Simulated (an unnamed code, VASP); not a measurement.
# Al in VASP and in the unnamed code

File INCAR:

```
  ALGO = Normal
  EDIFF = 1E-6
  ENCUT = 520
  GGA = PE
  ISIF = 2
  ISMEAR = 0
  LASPH = T
  LCHARG = F
  LREAL = F
  LWAVE = F
  NBANDS = 14
  NELM = 100
  PREC = Accurate
  SIGMA = 0.1
```

The input KPOINTS:

```
k-points
0
Gamma
  4 6 6
```

File POSCAR:

```
Al
1.0
    7.3697252600      0.0000000000      0.0000000000
    0.0000000000      2.5212524300      0.0000000000
    0.0000000000      0.0000000000      3.5645934800
Al
4
Direct
    0.7500000000      0.5000000000      0.5206230900
    0.2500000000      0.5000000000      0.4793769100
    0.0000000000      0.5000000000      0.0000000000
    0.5000000000      0.5000000000      0.0000000000
```

Input for the unnamed code:

```yaml
crystal:
  lattice:
    - [7.36972526, 0.0, 0.0]
    - [0.0, 2.52125243, 0.0]
    - [0.0, 0.0, 3.56459348]
  atoms:
    - { symbol: Al, position: [0.75, 0.5, 0.52062309] }
    - { symbol: Al, position: [0.25, 0.5, 0.47937691] }
    - { symbol: Al, position: [0.0, 0.5, 0.0] }
    - { symbol: Al, position: [0.5, 0.5, 0.0] }
basis:
  ecutwfc: 420
kpoints:
  mp_grid: { grid: [4, 6, 6] }
hamiltonian:
  xc: pbe
scf:
  occupations: { method: gaussian, width: 0.1 }
  lower_state_search: "off"
output:
  forces: true
  stress: true
  eigenvalues: true
```

Alike in both runs: task single point; functional PBE; k mesh 4 × 6 × 6; occupations gaussian, width 0.1 eV; no spin polarisation.

|  | VASP | unnamed code |
| --- | --- | --- |
| version | VASP 6.6.1 | unnamed code |
| potentials or method | VASP PAW PBE potentials, release 64 (Al) | scalar-relativistic, plane waves, PAW |
| plane-wave cutoff (eV) | 520 | 420 |
| valence electrons in the cell | 12 | 12 |

The unnamed code gave:

* gap on the k mesh at the Fermi level (eV): none
* pressure (GPa): 17.4
* traceless stress, the component that is largest in VASP (GPa): 4.19
* rms of the force components (eV/Å): 0.204

Problem. Estimate VASP's values.

Solution. gap on the k mesh at the Fermi level (eV): none; pressure (GPa): 17.4; traceless stress, the component that is largest in VASP (GPa): 4.19; rms of the force components (eV/Å): 0.205.

Atom by atom the forces differ by 0.000 eV/Å (rms over components). A gap of «none» marks a metal or a gap that the smearing closes.

The k mesh is coarse, so the values compare programs but aren't converged.

How long it took:

- unnamed code: 2.1 s of wall time on 1 thread of an Arm Neoverse V1, started by `dft run input.yaml --threads 1 --pin off --max-ram 2560MiB --backend cpu --events-out ev --progress --plain --runs-dir out`.

Each run was timed once on a shared host, so it is rough. A run may also have computed things that aren't shown. The unnamed code was a development build. These times show the scale of the cost.
